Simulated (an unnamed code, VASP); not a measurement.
**ZnHOF in VASP and in the unnamed code**

```
Zn H O F
1.0
    10.22800    0.00000    0.00000
     0.00000    3.11250    0.00000
     0.00000    0.00000    4.71650
Zn H O F
4 4 4 4
Cartesian
  1.4131 2.3344 2.5059
  3.7009 0.7781 0.1476
  6.5271 2.3344 4.5689
  8.8149 0.7781 2.2106
  9.6082 2.3344 4.2585
  5.7338 0.7781 1.9003
  4.4942 2.3344 2.8162
  0.6198 0.7781 0.4580
  4.5924 2.3344 3.7119
  0.5216 0.7781 1.3536
  9.7064 2.3344 3.3629
  5.6356 0.7781 1.0046
  2.0865 0.7781 3.6506
  3.0275 2.3344 1.2923
  7.2005 0.7781 3.4242
  8.1415 2.3344 1.0659
```

Alike in both runs: task electric field gradients; functional PBE; k mesh 2 × 7 × 5; occupations fermi-dirac, width 0.02 eV; no spin polarisation.

|  | VASP | unnamed code |
| --- | --- | --- |
| version | VASP 6.6.1 | unnamed code |
| potentials or method | VASP PAW PBE potentials, release 64 (Zn, H, O, F) | plane-wave PAW, scalar-relativistic |
| plane-wave cutoff (eV) | 520 | 420 |
| valence electrons in the cell | 104 | 104 |

VASP gave:

| Item | Value |
| --- | --- |
| gap on the k mesh at the Fermi level (eV) | 2.59 |
| pressure (GPa) | 10.6 |
| traceless stress, the component that is largest in VASP (GPa) | 10.72 |
| rms of the force components (eV/Å) | 1.976 |
| size of Vzz on the site where it differs most (V/Å²) | 94.3 |

Question: What did the unnamed code give for the same quantities?

Answer: gap on the k mesh at the Fermi level (eV): 2.63; pressure (GPa): 9.8; traceless stress, the component that is largest in VASP (GPa): 9.89; rms of the force components (eV/Å): 1.852; size of Vzz on the site where it differs most (V/Å²): 101.0.

Atom by atom the forces differ by 0.126 eV/Å (rms over components).

Time and hardware:

|  | VASP | unnamed code |
| --- | --- | --- |
| wall time | not given | 6 s |
| run on | 1 core | 1 thread |
| processor | Intel Xeon 8259CL | AMD EPYC 9R45 (Zen 5) |
| launch command | `mpirun -np 1 vasp_std > vasp.out` | `dft run input.yaml --threads 1 --pin off --max-ram 3072MiB --backend cpu --events-out ev --progress --plain --runs-dir out` |

Each time is that of a single run on a host shared with other jobs, which can slow it. A time includes anything else that the run computed. The unnamed code was a development build. These times show the scale of the cost.
